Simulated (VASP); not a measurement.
# EuMnSbF (P4/nmm) in VASP: single point with PBEsol

Aim: the single point of EuMnSbF with PBEsol.

Program: VASP 6.6.1. These are calculated values, not measurements. Logs are shortened: lines on timing, memory, paths and dates and some standing lists are left out, and cuts for length are marked.

## 1. The cell of the first run

Symmetry: P4/nmm, No. 129, tetragonal system. The conventional cell has a = 4.000 Å, b = 4.000 Å, c = 9.263 Å, α = 90.00°, β = 90.00°, γ = 90.00°. Eu (site symmetry 4mm) has 4 F at 2.47 Å and 4 Sb at 3.23 Å within 3.3 Å. Mn (site symmetry -4m2) has 4 Sb at 2.58 Å and 4 Mn at 2.83 Å within 3.4 Å. Within 3.4 Å of Sb (site symmetry 4mm) lie 4 Mn at 2.58 Å and 4 Eu at 3.23 Å. F (site symmetry -4m2) has 4 Eu at 2.47 Å and 4 F at 2.83 Å within 3.3 Å.

## 2. Single point, PBEsol, collinear spin, ferromagnetic start

INCAR

```
SYSTEM = EuMnSbF
PREC = Accurate
ENCUT = 600
EDIFF = 1E-6
ISMEAR = 0
SIGMA = 0.05
LREAL = .FALSE.
LASPH = .TRUE.
NELM = 200
ALGO = Normal
ISIF = 2
LWAVE = .FALSE.
LCHARG = .FALSE.
ISPIN = 2
MAGMOM = 7.3 7.3 4.14 4.14 0 0 0 0
LORBIT = 11
LMAXMIX = 6
GGA = PS
NBANDS = 56
GGA_COMPAT = .FALSE.
KPAR = 4
```

KPOINTS

```
regular mesh
0
G
  8 8 4
  0 0 0
```

POSCAR

```
EuMnSbF
1.0
    3.9998683763      0.0000000000      0.0000000000
    0.0000000000      3.9998683763      0.0000000000
    0.0000000000      0.0000000000      9.2630481965
Eu Mn Sb F
2 2 2 2
Direct
    0.5000000000      0.0000000000      0.1562779629
    0.0000000000      0.5000000000      0.8437220371
    0.0000000000      0.0000000000      0.5000000000
    0.5000000000      0.5000000000      0.5000000000
    0.0000000000      0.5000000000      0.3244616563
    0.5000000000      0.0000000000      0.6755383437
    0.5000000000      0.5000000000      0.0000000000
    0.0000000000      0.0000000000      0.0000000000
```

Potentials or basis: VASP PAW PBE potentials, release 64 (Eu, Mn_pv, Sb, F).

The run is started by

```sh
$ cat potpaw_PBE.64/Eu/POTCAR potpaw_PBE.64/Mn_pv/POTCAR potpaw_PBE.64/Sb/POTCAR potpaw_PBE.64/F/POTCAR > POTCAR
$ mpirun -np 4 vasp_std > vasp.out
```

OUTCAR:

```text
SYSTEM = EuMnSbF
   PREC = Accurate
   ENCUT = 600
   EDIFF = 1E-6
   ISMEAR = 0
   LREAL = .FALSE.
   LASPH = .TRUE.
   NELM = 200
   ISIF = 2
   ISPIN = 2
   LORBIT = 11
   GGA = PS

 ion  position               nearest neighbor table
   1  0.500  0.000  0.156-   7 2.47   8 2.47   7 2.47   8 2.47   5 3.23   5 3.23   5 3.23   5 3.23

   2  0.000  0.500  0.844-   7 2.47   8 2.47   8 2.47   7 2.47   6 3.23   6 3.23   6 3.23   6 3.23

   3  0.000  0.000  0.500-   5 2.58   6 2.58   5 2.58   6 2.58   4 2.83   4 2.83   4 2.83   4 2.83

   4  0.500  0.500  0.500-   5 2.58   6 2.58   6 2.58   5 2.58   3 2.83   3 2.83   3 2.83   3 2.83

   5  0.000  0.500  0.324-   3 2.58   4 2.58   3 2.58   4 2.58   1 3.23   1 3.23   1 3.23   1 3.23

   6  0.500  0.000  0.676-   3 2.58   4 2.58   4 2.58   3 2.58   2 3.23   2 3.23   2 3.23   2 3.23

   7  0.500  0.500  0.000-   1 2.47   2 2.47   1 2.47   2 2.47
   8  0.000  0.000  0.000-   1 2.47   2 2.47   2 2.47   1 2.47

  LATTYP: Found a simple tetragonal cell.
 ALAT       =     3.9998683763
 C/A-ratio  =     2.3158382539

  Lattice vectors:

 A1 = (   3.9998683763,   0.0000000000,   0.0000000000)
 A2 = (   0.0000000000,   3.9998683763,   0.0000000000)
 A3 = (   0.0000000000,   0.0000000000,   9.2630481965)

Analysis of symmetry for initial positions (statically):
=====================================================================
 Subroutine PRICEL returns:
 Original cell was already a primitive cell.

 Routine SETGRP: Setting up the symmetry group for a
 simple tetragonal supercell.

 Subroutine GETGRP returns: Found 16 space group operations
 (whereof  8 operations were pure point group operations)
 out of a pool of 16 trial point group operations.

The static configuration has the point symmetry D_2d.
 The point group associated with its full space group is D_4h.

Analysis of symmetry for dynamics (positions and initial velocities):
=====================================================================
 Subroutine PRICEL returns:
 Original cell was already a primitive cell.

 Routine SETGRP: Setting up the symmetry group for a
 simple tetragonal supercell.

 Subroutine GETGRP returns: Found 16 space group operations
 (whereof  8 operations were pure point group operations)
 out of a pool of 16 trial point group operations.

The dynamic configuration has the point symmetry D_2d.
 The point group associated with its full space group is D_4h.

Analysis of structural, dynamic, and magnetic symmetry:
=====================================================================
 Subroutine PRICEL returns:
 Original cell was already a primitive cell.

 Routine SETGRP: Setting up the symmetry group for a
 simple tetragonal supercell.

 Subroutine GETGRP returns: Found 16 space group operations
 (whereof  8 operations were pure point group operations)
 out of a pool of 16 trial point group operations.

The overall configuration has the point symmetry D_2d.
 The point group associated with its full space group is D_4h.

 Subroutine INISYM returns: Found 16 space group operations
 (whereof  8 operations are pure point group operations),
 and found     1 'primitive' translations

----------------------------------------------------------------------------------------

                                     Primitive cell

  volume of cell :     148.1990

  direct lattice vectors                    reciprocal lattice vectors
     3.999868376  0.000000000  0.000000000     0.250008227  0.000000000  0.000000000
     0.000000000  3.999868376  0.000000000     0.000000000  0.250008227  0.000000000
     0.000000000  0.000000000  9.263048196     0.000000000  0.000000000  0.107955824

  length of vectors
     3.999868376  3.999868376  9.263048196     0.250008227  0.250008227  0.107955824

  position of ions in fractional coordinates (direct lattice)
     0.500000000  0.000000000  0.156277963
     0.000000000  0.500000000  0.843722037
     0.000000000  0.000000000  0.500000000
     0.500000000  0.500000000  0.500000000
     0.000000000  0.500000000  0.324461656
     0.500000000  0.000000000  0.675538344
     0.500000000  0.500000000  0.000000000
     0.000000000  0.000000000  0.000000000

  ion indices of the primitive-cell ions
   primitive index   ion index
                 1           1
                 2           2
                 3           3
                 4           4
                 5           5
                 6           6
                 7           7
                 8           8

----------------------------------------------------------------------------------------

 KPOINTS: regular mesh

Automatic generation of k-mesh.
 Grid dimensions read from file:
 generate k-points for:    8    8    4

 Generating k-lattice:

  Cartesian coordinates                     Fractional coordinates (reciprocal lattice)
     0.031251028  0.000000000  0.000000000     0.125000000  0.000000000  0.000000000
     0.000000000  0.031251028  0.000000000     0.000000000  0.125000000  0.000000000
     0.000000000  0.000000000  0.026988956     0.000000000  0.000000000  0.250000000

  Length of vectors
     0.031251028  0.031251028  0.026988956

  Shift w.r.t. Gamma in fractional coordinates (k-lattice)
     0.000000000  0.000000000  0.000000000

 Subroutine IBZKPT returns following result:
 ===========================================

 Found     45 irreducible k-points:

 Following reciprocal coordinates:
            Coordinates               Weight
  0.000000  0.000000  0.000000      1.000000
  0.125000  0.000000  0.000000      4.000000
  0.250000  0.000000  0.000000      4.000000
  0.375000  0.000000  0.000000      4.000000
  0.500000  0.000000  0.000000      2.000000
  0.125000  0.125000  0.000000      4.000000
[... 16 lines left out ...]
  0.375000  0.125000  0.250000     16.000000
  0.500000  0.125000  0.250000      8.000000
 [... further k-points ...]
   k-points           NKPTS =     45   k-points in BZ     NKDIM =     45   number of bands    NBANDS=     56
   number of dos      NEDOS =    301   number of ions     NIONS =      8
   total plane-waves  NPLWV =  81920
   dimension x,y,z NGX =    32 NGY =   32 NGZ =   80
   dimension x,y,z NGXF=    64 NGYF=   64 NGZF=  160
   ions per type =               2   2   2   2
   NGX,Y,Z   is equivalent  to a cutoff of  13.30, 13.30, 14.36 a.u.
   NGXF,Y,Z  is equivalent  to a cutoff of  26.60, 26.60, 28.72 a.u.
 SYSTEM =  EuMnSbF
   PREC   = accura    normal or accurate (medium, high low for compatibility)
   ISTART =      0    job   : 0-new  1-cont  2-samecut
   ICHARG =      2    charge: 1-file 2-atom 10-const
   ISPIN  =      2    spin polarized calculation?
   LNONCOLLINEAR =      F non collinear calculations
   LSORBIT =      F    spin-orbit coupling
   LASPH  =      T    aspherical Exc in radial PAW
   ENCUT  =  600.0 eV  44.10 Ry    6.64 a.u.   7.99  7.99 18.50*2*pi/ulx,y,z
   NELM   =    200;   NELMIN=  2; NELMDL= -5     # of ELM steps
   EDIFF  = 0.1E-05   stopping-criterion for ELM
   LREAL  =      F    real-space projection
   EDIFFG = 0.1E-04   stopping-criterion for IOM
   NSW    =      0    number of steps for IOM
   IBRION =     -1    ionic relax: 0-MD 1-quasi-New 2-CG
   NFREE  =      0    steps in history (QN), initial steepest desc. (CG)
   ISIF   =      2    stress and relaxation
   ISYM   =      2    0-nonsym 1-usesym 2-fastsym
   POTIM  = 0.5000    time-step for ionic-motion
   TEBEG  =    0.0;   TEEND  =   0.0 temperature during run
   PSTRESS=    0.0 pullay stress
   NELECT =      84.0000    total number of electrons
   NUPDOWN=      -1.0000    fix difference up-down
   EMIN   =  10.00;   EMAX   =-10.00  energy-range for DOS
   EFERMI =   0.00;   METHOD = LEGACY
   ISMEAR =     0;   SIGMA  =   0.05  broadening in eV -4-tet -1-fermi 0-gaus
   EFERMI_NEDOS =   21; number of points for ismear=-14 and -15
   IALGO  =     38    algorithm
   IMIX   =      4    mixing-type and parameters
     AMIX     =   0.40;   BMIX     =  1.00
     AMIX_MAG =   1.60;   BMIX_MAG =  1.00
  volume/ion in A,a.u.               =      18.52       125.01
  Fermi-wavevector in a.u.,A,eV,Ry     =   1.354834  2.560265 24.974524  1.835576
  Thomas-Fermi vector in A             =   2.481973
   LORBIT       =     11    0 simple, 1 ext, 2 COOP (PROOUT), +10 PAW based schemes
   GGA     = PS    functional components
   LHFCALC =     F    Hartree Fock is set to
   AEXX    =    0.0000 exact exchange contribution
   IVDW    =     0    specifies the selected vdW correction
   LEPSILON=     F    determine dielectric tensor
   LRPA    =     F    only Hartree local field effects (RPA)
 spin polarized calculation
 Gauss-broadening in eV      SIGMA  =   0.05
  energy-cutoff  :      600.00
  volume of cell :      148.20
 maximum number of plane-waves:      5008
 NGX is ok and might be reduce to    32
   NGX = 15   NGY = 15   NGZ = 37

 number of electron      84.0000020 magnetization      17.5076069

 Free energy of the ion-electron system (eV)
  ---------------------------------------------------
  ext. energy  EPLUGINS =         0.00000000
  ---------------------------------------------------
  free energy    TOTEN  =       -68.81418064 eV

  energy without entropy =      -68.80597216  energy(sigma->0) =      -68.81007640

 E-fermi :   6.3555     XC(G=0): -11.0588

 val. band max:        6.3546365213   @ k =   0.2500   0.1250   0.5000
 cond. band min:       6.3653509172   @ k =   0.1250   0.0000   0.0000
 fundamental gap:      0.0107143959
 Fermi energy:         6.3555494365

 spin component 1

 k-point     1 :       0.0000    0.0000    0.0000
  band No.  band energies     occupation
      1     -42.3094      1.00000
      2     -42.3043      1.00000
      3     -42.3043      1.00000
      4     -42.2862      1.00000
      5     -42.2090      1.00000
      6     -42.2090      1.00000
[... 46 lines left out ...]
     53       7.7256      0.00000
     54       8.2332      0.00000
[... 1309 lines left out ...]
     53       7.1372      0.00000
     54       7.1372      0.00000

 [... further k-points ...]

 spin component 2

 k-point     1 :       0.0000    0.0000    0.0000
  band No.  band energies     occupation
      1     -40.1139      1.00000
      2     -40.1139      1.00000
      3     -40.0672      1.00000
      4     -40.0408      1.00000
      5     -40.0082      1.00000
      6     -40.0082      1.00000
[... 46 lines left out ...]
     53      10.7572      0.00000
     54      10.7979      0.00000
[... 1309 lines left out ...]
     53      10.7592      0.00000
     54      10.7592      0.00000

 [... further k-points ...]

 [bands above 54 left out]

------------------------ aborting loop because EDIFF is reached ----------------------------------------

  FORCE on cell =-STRESS in cart. coord.  units (eV):
  Direction    XX          YY          ZZ          XY          YZ          ZX
  --------------------------------------------------------------------------------------
  -------------------------------------------------------------------------------------
  Total       -0.9807481     -0.9807481     -0.1208658      0.0000000      0.0000000      0.0000000
  in kB      -10.6028529    -10.6028529     -1.3066781      0.0000000      0.0000000      0.0000000
  external PRESSURE =      -7.5041279 kB  Pullay stress =       0.0000000 kB

 VOLUME and BASIS-vectors are now :
 -----------------------------------------------------------------------------
  energy-cutoff  :      600.00
  volume of cell :      148.20
      direct lattice vectors                 reciprocal lattice vectors
     3.999868376  0.000000000  0.000000000     0.250008227  0.000000000  0.000000000
     0.000000000  3.999868376  0.000000000     0.000000000  0.250008227  0.000000000
     0.000000000  0.000000000  9.263048196     0.000000000  0.000000000  0.107955824

 POSITION                                       TOTAL-FORCE (eV/Angst)
 -----------------------------------------------------------------------------------
      1.99993      0.00000      1.44761        -0.000000      0.000000     -0.026052
      0.00000      1.99993      7.81544         0.000000      0.000000      0.026052
      0.00000      0.00000      4.63152         0.000000      0.000000      0.000000
      1.99993      1.99993      4.63152        -0.000000     -0.000000      0.000000
      0.00000      1.99993      3.00550         0.000000      0.000000      0.034663
      1.99993      0.00000      6.25754         0.000000      0.000000     -0.034663
      1.99993      1.99993      0.00000         0.000000      0.000000      0.000000
      0.00000      0.00000      0.00000         0.000000     -0.000000      0.000000
 -----------------------------------------------------------------------------------
    total drift:                                0.000000      0.000000      0.000000

  FREE ENERGIE OF THE ION-ELECTRON SYSTEM (eV)
  ---------------------------------------------------
  free  energy   TOTEN  =       -68.8141806447 eV

  energy  without entropy=      -68.8059721614  energy(sigma->0) =      -68.81007640

 total charge

# of ion       s       p       d       f       tot
--------------------------------------------------
    1        2.023   5.733   0.335   6.610  14.701
    2        2.023   5.733   0.335   6.610  14.701
    3        0.291   6.261   5.150   0.000  11.701
    4        0.291   6.261   5.150   0.000  11.701
    5        1.109   1.443   0.054   0.000   2.605
    6        1.109   1.443   0.054   0.000   2.605
    7        1.729   4.356   0.000   0.000   6.085
    8        1.729   4.356   0.000   0.000   6.085
--------------------------------------------------
tot         10.304  35.584  11.076  13.220  70.185

 magnetization (x)

# of ion       s       p       d       f       tot
--------------------------------------------------
    1       -0.013  -0.105   0.043   6.555   6.481
    2       -0.013  -0.105   0.043   6.555   6.481
    3        0.011   0.013   2.096   0.000   2.121
    4        0.011   0.013   2.096   0.000   2.121
    5       -0.010  -0.111   0.009   0.000  -0.112
    6       -0.010  -0.111   0.009   0.000  -0.112
    7       -0.001  -0.017   0.000   0.000  -0.018
    8       -0.001  -0.017   0.000   0.000  -0.018
--------------------------------------------------
tot         -0.025  -0.438   4.295  13.111  16.943
```

It took 6.3 min on 4 MPI ranks of Intel Xeon 6975P-C (Granite Rapids), shared host; peak memory 0.87 GiB.

What came out:

```yaml
Free_energy: -68.8142 eV
Pressure: -0.8 GPa
Largest_force: 0.035 eV/Å
Net_moment: 17.51 μB per cell
Site_moments: Eu +6.48; Mn +2.12; Sb -0.11; F -0.02 μB
Valence_electrons_inside_the_program's_atomic_spheres: Eu 14.70; Mn 11.70; Sb 2.60; F 6.08
```

Forces in eV/Å, atoms in the order of the input:
```
Eu   0.000  0.000 -0.026
Eu   0.000  0.000  0.026
Mn   0.000  0.000  0.000
Mn   0.000  0.000  0.000
Sb   0.000  0.000  0.035
Sb   0.000  0.000 -0.035
F    0.000  0.000  0.000
F    0.000  0.000  0.000
```

Stress tensor (GPa, compression positive):
```
-1.06  0.00  0.00
 0.00 -1.06  0.00
 0.00  0.00 -0.13
```

Caveat: the PAW data sets were made with another functional, which shifts forces and pressure a little; spin-orbit coupling is left out, which moves the levels of the heavy elements; without U or exact exchange the f levels are misplaced, which can close gaps and shift moments and volumes; only a ferromagnetic start was run, and an antiferromagnetic order may lie lower in energy. The state reached can hang on the start; a lower one may exist.
